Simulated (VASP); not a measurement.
SiO2:

```
Si O
1.0
     5.01432    0.00000    0.00000
    -2.50716    4.34253    0.00000
     0.00000    0.00000    5.51310
Si O
3 6
Direct
  0.46970 0.00000 0.66667
  0.00000 0.46970 0.33333
  0.53030 0.53030 0.00000
  0.41350 0.26690 0.78580
  0.73310 0.14660 0.45247
  0.85340 0.58650 0.11913
  0.26690 0.41350 0.21420
  0.14660 0.73310 0.54753
  0.58650 0.85340 0.88087
```

* Program: VASP 6.6.1
* Task: relaxation of cell and atoms
* Functional: PBE
* Potentials or basis: VASP PAW PBE potentials, release 64 (Si, O)
* Cutoff: 600 eV
* k mesh: 3 × 3 × 3
* Occupations: gaussian, width 0.01 eV
* Spin: no spin polarisation

At the start: pressure -4.0 GPa; volume 13.34 Å³/atom.

Problem. Where does the relaxation end?

Solution. Over 25 steps the energy falls by 4.8 meV/atom and the volume is 13.26 Å³/atom (-0.6 %); space group P3_221 (No. 154, to 0.05 Å).

Step by step:
```csv
step,energy change (eV),largest force (eV/Å),pressure (GPa),volume (Å³)
1,0.0000,0.2694,-3.99,120.05
2,0.0346,0.4813,6.02,114.36
3,-0.0362,0.0763,-0.06,117.62
4,-0.0362,0.0787,0.02,117.58
5,-0.0360,0.1488,0.23,117.47
6,-0.0366,0.0558,0.11,117.53
7,-0.0372,0.0397,0.02,117.61
8,-0.0380,0.0597,-0.24,117.85
9,-0.0384,0.0508,-0.09,117.81
10,-0.0388,0.0522,0.20,117.72
11,-0.0392,0.0358,0.22,117.79
12,-0.0398,0.0775,0.27,117.96
13,-0.0399,0.0989,0.29,118.02
14,-0.0400,0.0965,0.28,118.06
15,-0.0404,0.0904,0.24,118.17
16,-0.0412,0.0923,0.18,118.39
17,-0.0421,0.0963,0.05,118.85
18,-0.0423,0.1050,-0.26,119.75
19,-0.0425,0.1012,-0.12,119.36
20,-0.0428,0.0497,-0.05,119.33
21,-0.0429,0.0474,-0.01,119.31
22,-0.0431,0.0362,0.03,119.29
23,-0.0433,0.0157,0.15,119.23
24,-0.0433,0.0151,0.17,119.22
25,-0.0434,0.0080,0.03,119.32
```

Final structure:
```
CELL_PARAMETERS angstrom
5.00457 0.00000 0.00000
-2.50228 4.33408 0.00000
0.00000 0.00000 5.50115
ATOMIC_POSITIONS crystal
Si 0.47455 0.00000 0.66667
Si 0.00000 0.47455 0.33333
Si 0.52545 0.52545 0.00000
O 0.41423 0.25931 0.79195
O 0.74069 0.15492 0.45862
O 0.84508 0.58577 0.12529
O 0.25931 0.41423 0.20805
O 0.15492 0.74069 0.54138
O 0.58577 0.84508 0.87471
```

Caveat: the k points lie up to 0.48 Å⁻¹ apart in the final cell.

Time and hardware: the PBE cell relaxation behind this (9 atoms in its input) took 12 min of wall time on one MPI rank of AMD EPYC 7R13. Command: `mpirun -np 1 vasp_std > vasp.out`. The host was shared, so the time is rough.
